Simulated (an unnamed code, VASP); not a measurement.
**Zr2AlN3: VASP beside the unnamed code**

```xyz
6
Lattice="3.1368 0.0000 0.0000 -1.5684 2.7165 0.0000 0.0000 0.0000 7.7661" Properties=species:S:1:pos:R:3 pbc="T T T"
Zr    0.0000    1.8110    1.3046
Zr    1.5684    0.9055    6.4615
Al    0.0000    0.0000    3.8830
N     0.0000    1.8110    5.0011
N     1.5684    0.9055    2.7649
N     0.0000    0.0000    0.0000
```

Alike in both runs: task relaxation of cell and atoms; functional PBE; k mesh 12 × 12 × 6; occupations gaussian, width 0.1 eV; no spin polarisation.

|  | VASP | unnamed code |
| --- | --- | --- |
| version | VASP 6.6.1 | unnamed code |
| potentials or method | VASP PAW PBE potentials, release 64 (Zr_sv, Al, N) | scalar-relativistic, plane waves, PAW |
| plane-wave cutoff (eV) | 600 | 420 |
| valence electrons in the cell | 42 | 42 |

```csv
,VASP,unnamed code,unnamed code less VASP
"gap on the k mesh at the Fermi level, each at its own relaxed structure (eV)",none,none,-
relaxed volume (Å³/atom),11.04,11.04,+0.001
relaxed length of the cell vector where the two differ most in proportion (Å),3.135,3.135,+0.0004
```

A gap of «none» marks a metal or a gap that the smearing closes.

How long it took:

- unnamed code: 112 s of wall time on 1 thread of an AMD EPYC (Zen 3), started by `dft run input.yaml --threads 1 --pin off --max-ram 2560MiB --backend cpu --events-out ev --progress --plain --runs-dir out`.

Each run was timed once on a host shared with other jobs, which can slow it. The unnamed code's time covers its whole relaxation, of 4 steps. The unnamed code was a development build.
